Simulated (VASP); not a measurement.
# GePS4 (P1) in VASP: single point with r2SCAN

Aim: the single point of GePS4 with r2SCAN.

Program: VASP 6.6.1. These are calculated values, not measurements. Logs are shortened: lines on timing, memory, paths and dates and some standing lists are left out, and cuts for length are marked.

## 1. The cell of the first run

The typed cell holds 6 atoms: a = 5.695 Å, b = 5.465 Å, c = 6.131 Å, α = 62.46°, β = 61.06°, γ = 87.91°.

## 2. Single point, r2SCAN

The input, POSCAR:

```
GePS4
1.0
    0.1016051900      5.6938262600     -0.0123298900
    5.4639012900      0.1016051900      0.0006334200
    2.7822430700      2.9076473200     -4.6257716500
S Ge P
4 1 1
Direct
    0.3650320000      0.4316330000      0.7401850000
    0.5704850000      0.1066010000      0.2614120000
    0.8944160000      0.8242660000      0.7393650000
    0.1795550000      0.6421910000      0.2484490000
    0.9853250000      0.9965180000      0.0059800000
    0.2523850000      0.7540230000      0.4903240000
```

The input, INCAR.step1:

```
PREC = Accurate
ENCUT = 550
ISMEAR = 1
SIGMA = 0.0142
LREAL = False
LASPH = True
NELM = 120
NBANDS = 30
GGA = PE
ALGO = Normal
EDIFF = 1E-5
LWAVE = True
LCHARG = False
GGA_COMPAT = False
```

The input, INCAR.step2:

```
PREC = Accurate
ENCUT = 550
EDIFF = 1E-6
ISMEAR = 1
SIGMA = 0.0142
LREAL = False
LASPH = True
NELM = 120
ALGO = Normal
ISIF = 2
LWAVE = False
LCHARG = True
METAGGA = R2SCAN
LMIXTAU = True
LELF = True
LVHAR = True
NBANDS = 30
ISTART = 1
GGA_COMPAT = False
```

The input, KPOINTS:

```
Automatic mesh
0
Gamma
  4 4 4
```

Potentials or basis: VASP PAW PBE potentials, release 64 (S, Ge_d, P).

Run with:

```bash
> cat potpaw_PBE.64/S/POTCAR potpaw_PBE.64/Ge_d/POTCAR potpaw_PBE.64/P/POTCAR > POTCAR
> cp INCAR.step1 INCAR
> mpirun -np 1 vasp_std > vasp.out
> cp INCAR.step2 INCAR
> mpirun -np 1 vasp_std > vasp.out
```

OUTCAR:

```text
PREC = Accurate
   ENCUT = 550
   EDIFF = 1E-6
   ISMEAR = 1
   LREAL = False
   LASPH = True
   NELM = 120
   ISIF = 2
   METAGGA = R2SCAN
   ISTART = 1

 ion  position               nearest neighbor table
   1  0.365  0.432  0.740-   6 2.06   5 2.52
   2  0.570  0.107  0.261-   6 2.06   5 2.36
   3  0.894  0.824  0.739-   6 2.03   5 2.47
   4  0.180  0.642  0.248-   6 2.05   5 2.44
   5  0.985  0.997  0.006-   2 2.36   4 2.44   3 2.47   1 2.52
   6  0.252  0.754  0.490-   3 2.03   4 2.05   1 2.06   2 2.06

  LATTYP: Found a triclinic cell.
 ALAT       =     6.0389392376
 B/A-ratio  =     1.5300482209
 C/A-ratio  =     0.9049347478
 COS(alpha) =     0.0001863479
 COS(beta)  =     0.4354340120
 COS(gamma) =     0.7671417980

  Lattice vectors:

 A1 = (  -2.6816582200,   2.8060421300,  -4.6264050700)
 A2 = (  -0.0010203400,   0.0198631900,  -9.2398468300)
 A3 = (  -5.4639012900,  -0.1016051900,  -0.0006334200)

Analysis of symmetry for initial positions (statically):
=====================================================================
 Subroutine PRICEL returns:
 Original cell was already a primitive cell.

 Routine SETGRP: Setting up the symmetry group for a
 triclinic supercell.

 Subroutine GETGRP returns: Found  1 space group operations
 (whereof  1 operations were pure point group operations)
 out of a pool of  2 trial point group operations.

The static configuration has the point symmetry C_1 .

Analysis of symmetry for dynamics (positions and initial velocities):
=====================================================================
 Subroutine PRICEL returns:
 Original cell was already a primitive cell.

 Routine SETGRP: Setting up the symmetry group for a
 triclinic supercell.

 Subroutine GETGRP returns: Found  1 space group operations
 (whereof  1 operations were pure point group operations)
 out of a pool of  2 trial point group operations.

The dynamic configuration has the point symmetry C_1 .

 Subroutine INISYM returns: Found  1 space group operations
 (whereof  1 operations are pure point group operations),
 and found     1 'primitive' translations

[... 101 lines left out ...]
   NELM   =    120;   NELMIN=  2; NELMDL=  0     # of ELM steps
   EDIFF  = 0.1E-05   stopping-criterion for ELM
   LREAL  =      F    real-space projection
   EDIFFG = 0.1E-04   stopping-criterion for IOM
   NSW    =      0    number of steps for IOM
   IBRION =     -1    ionic relax: 0-MD 1-quasi-New 2-CG
   NFREE  =      0    steps in history (QN), initial steepest desc. (CG)
   ISIF   =      2    stress and relaxation
   ISYM   =      2    0-nonsym 1-usesym 2-fastsym
   POTIM  = 0.5000    time-step for ionic-motion
   TEBEG  =    0.0;   TEEND  =   0.0 temperature during run
   PSTRESS=    0.0 pullay stress
   NELECT =      43.0000    total number of electrons
   NUPDOWN=      -1.0000    fix difference up-down
   EMIN   =  10.00;   EMAX   =-10.00  energy-range for DOS
   EFERMI =   0.00;   METHOD = LEGACY
   ISMEAR =     1;   SIGMA  =   0.01  broadening in eV -4-tet -1-fermi 0-gaus
   EFERMI_NEDOS =   21; number of points for ismear=-14 and -15
   IALGO  =     38    algorithm
   IMIX   =      4    mixing-type and parameters
     AMIX     =   0.40;   BMIX     =  1.00
     AMIX_MAG =   1.60;   BMIX_MAG =  1.00
  volume/ion in A,a.u.               =      23.95       161.60
  Fermi-wavevector in a.u.,A,eV,Ry     =   1.095046  2.069337 16.315101  1.199126
  Thomas-Fermi vector in A             =   2.231362
   LORBIT       =      0    0 simple, 1 ext, 2 COOP (PROOUT), +10 PAW based schemes
   METAGGA = R2SCAN    functional components
   LHFCALC =     F    Hartree Fock is set to
   AEXX    =    0.0000 exact exchange contribution
   IVDW    =     0    specifies the selected vdW correction
   LEPSILON=     F    determine dielectric tensor
   LRPA    =     F    only Hartree local field effects (RPA)
 non-spin polarized calculation
 Methfessel and Paxton  Order N= 1 SIGMA  =   0.01
  energy-cutoff  :      550.00
  volume of cell :      143.68
 maximum number of plane-waves:      4227
 NGX is ok and might be reduce to    48

 number of electron      43.0000002 magnetization

 Free energy of the ion-electron system (eV)
  ---------------------------------------------------
  ext. energy  EPLUGINS =         0.00000000
  ---------------------------------------------------
  free energy    TOTEN  =       -55.78858965 eV

  energy without entropy =      -55.78844687  energy(sigma->0) =      -55.78854206

 E-fermi :   3.7491     XC(G=0):  -9.2780

 val. band max:        3.7437461235   @ k =  -0.2500   0.2500   0.2500
 cond. band min:       3.7494391418   @ k =   0.2500  -0.2500   0.2500
 fundamental gap:      0.0056930183
 Fermi energy:         3.7491225352

 k-point     1 :       0.0000    0.0000    0.0000
  band No.  band energies     occupation
      1     -22.5245      2.00000
      2     -22.5179      2.00000
      3     -22.5133      2.00000
      4     -22.4980      2.00000
      5     -22.4928      2.00000
      6     -13.8510      2.00000
[... 781 lines left out ...]
     29       8.8447      0.00000
     30      10.4143      0.00000

 [... further k-points ...]

------------------------ aborting loop because EDIFF is reached ----------------------------------------

  FORCE on cell =-STRESS in cart. coord.  units (eV):
  Direction    XX          YY          ZZ          XY          YZ          ZX
  --------------------------------------------------------------------------------------
  -------------------------------------------------------------------------------------
  Total        0.2795542     -0.5768980     -0.6127550     -1.3021575      0.3843134     -0.4824048
  in kB        3.1173170     -6.4330065     -6.8328479    -14.5203948      4.2854898     -5.3793094
  external PRESSURE =      -3.3828458 kB  Pullay stress =       0.0000000 kB

 VOLUME and BASIS-vectors are now :
 -----------------------------------------------------------------------------
  energy-cutoff  :      550.00
  volume of cell :      143.68
      direct lattice vectors                 reciprocal lattice vectors
     0.101605190  5.693826260 -0.012329890    -0.003283998  0.175922608  0.108605451
     5.463901290  0.101605190  0.000633420     0.183063258 -0.003032421  0.108200168
     2.782243070  2.907647320 -4.625771650     0.000033821 -0.000469333 -0.216454817

 POSITION                                       TOTAL-FORCE (eV/Angst)
 -----------------------------------------------------------------------------------
      4.45486      4.27448     -3.42815        -0.239857     -0.370128      0.082429
      1.36773      4.01917     -1.21620         0.051989     -0.400710     -0.156527
      6.65168      7.32621     -3.43064         0.279780     -0.244326      0.012041
      4.21836      1.81001     -1.15108         0.105564      0.240344     -0.127830
      5.56163      5.72891     -0.03918         0.016893      0.439279      0.484713
      5.50975      2.93934     -2.27076        -0.214368      0.335541     -0.294826
 -----------------------------------------------------------------------------------
    total drift:                                0.003151     -0.000501      0.001043

  FREE ENERGIE OF THE ION-ELECTRON SYSTEM (eV)
  ---------------------------------------------------
  free  energy   TOTEN  =       -55.7885896530 eV

  energy  without entropy=      -55.7884468730  energy(sigma->0) =      -55.78854206
```

OUTCAR.step1:

```text
PREC = Accurate
   ENCUT = 550
   ISMEAR = 1
   LREAL = False
   LASPH = True
[... 1033 lines left out ...]
      6.65168      7.32621     -3.43064         0.331889     -0.450155     -0.075569
      4.21836      1.81001     -1.15108        -0.117101      0.178551     -0.056934
      5.56163      5.72891     -0.03918         0.004210      0.443097      0.490428
      5.50975      2.93934     -2.27076        -0.209943      0.344577     -0.247509
 -----------------------------------------------------------------------------------
    total drift:                               -0.000709     -0.000328     -0.000156

  FREE ENERGIE OF THE ION-ELECTRON SYSTEM (eV)
  ---------------------------------------------------
  free  energy   TOTEN  =       -27.0552402359 eV

  energy  without entropy=      -27.0545478394  energy(sigma->0) =      -27.05500944
```

Wall time 22 min (1 thread of Intel Xeon 8259CL, shared host); peak memory 0.42 GiB.

Results:

```yaml
Free_energy: -55.7886 eV
Pressure: -0.3 GPa
Largest_force: 0.654 eV/Å
Band_gap_on_the_k_mesh: zero (an odd number of electrons rules out a gap without spin polarisation)
```

Forces in eV/Å, atoms in the order of the input:
```
S   -0.240 -0.370  0.082
S    0.052 -0.401 -0.157
S    0.280 -0.244  0.012
S    0.106  0.240 -0.128
Ge   0.017  0.439  0.485
P   -0.214  0.336 -0.295
```

Stress tensor (GPa, compression positive):
```
 0.31 -1.45 -0.54
-1.45 -0.64  0.43
-0.54  0.43 -0.68
```

Levels at points of the mesh, in eV from the Fermi level:
| k point | band 17 | band 18 | band 19 | band 20 | band 21 | band 22 | band 23 | band 24 | band 25 | band 26 |
| --- | --- | --- | --- | --- | --- | --- | --- | --- | --- | --- |
| (0.00, 0.00, 0.00) | -3.36 | -3.07 | -2.43 | -2.10 | -2.03 | -0.11 | 1.29 | 2.63 | 2.66 | 3.18 |
| (0.50, 0.00, 0.00) | -3.59 | -3.03 | -2.90 | -2.38 | -1.93 | 0.01 | 1.85 | 2.25 | 3.07 | 3.68 |
| (0.00, 0.50, 0.00) | -3.67 | -2.98 | -2.87 | -2.26 | -1.83 | 0.18 | 2.12 | 2.23 | 2.83 | 3.51 |
| (0.50, 0.50, 0.00) | -3.54 | -2.79 | -2.38 | -2.36 | -1.63 | -0.40 | 1.68 | 2.44 | 3.01 | 3.17 |
| (0.00, 0.00, 0.50) | -3.79 | -3.59 | -3.12 | -2.14 | -1.98 | -0.56 | 1.05 | 1.62 | 2.01 | 3.37 |
| (0.50, 0.00, 0.50) | -3.63 | -3.07 | -2.85 | -2.25 | -1.97 | 0.01 | 1.98 | 2.42 | 2.77 | 3.67 |
| (0.00, 0.50, 0.50) | -3.80 | -3.01 | -2.78 | -2.28 | -1.85 | 0.11 | 1.92 | 2.20 | 2.99 | 3.71 |
| (0.50, 0.50, 0.50) | -3.62 | -3.03 | -2.50 | -2.21 | -1.73 | -0.37 | 1.64 | 2.42 | 2.97 | 3.17 |

Caveat: the PAW data sets were made with another functional, which shifts forces and pressure a little; an odd number of electrons without spin polarisation forces a metal; a magnetic or distorted state may lie lower.
